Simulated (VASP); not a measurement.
Ba3B2, 5 atoms in the cell. The structure is cubic, space group Pm-3m (No. 221). The conventional cell has a = 5.591 Å, b = 5.591 Å, c = 5.591 Å, α = 90.00°, β = 90.00°, γ = 90.00°. Ba (site symmetry 4/mmm) has 2 B at 2.80 Å within 3.7 Å. Within 5.2 Å of B (site symmetry m-3m) lie 12 Ba at 3.95 Å and 8 B at 4.84 Å. B (site symmetry m-3m) has 6 Ba at 2.80 Å within 3.7 Å. 

| Property | Result |
| --- | --- |
| Program | VASP 6.6.1 |
| Task | single point |
| Functional | PBE |
| Dispersion | D3(BJ) |
| Potentials or basis | VASP PAW PBE potentials, release 64 (Ba_sv, B) |
| Cutoff | 500 eV |
| k mesh | 8 × 8 × 8 |
| Occupations | gaussian, width 0.1 eV |
| Spin | no spin polarisation |
| Dipole correction | no |
| Further INCAR settings | ALGO = Normal; EDIFF = 1e-06; NBANDS = 26 |

Potentials or basis: VASP PAW PBE potentials, release 64 (Ba_sv, B).

Run with:

```console
$ cat potpaw_PBE.64/Ba_sv/POTCAR potpaw_PBE.64/B/POTCAR > POTCAR
$ mpirun -np 1 vasp_std > vasp.out
```

Hardware: 1 thread of Intel Xeon 8481C (shared host).

Task: How long does it take, and how much memory?

Result: It took 3.1 min on 1 thread of Intel Xeon 8481C, on a shared host, peak memory 0.33 GiB. Counts: scf iterations 16, k points 35.
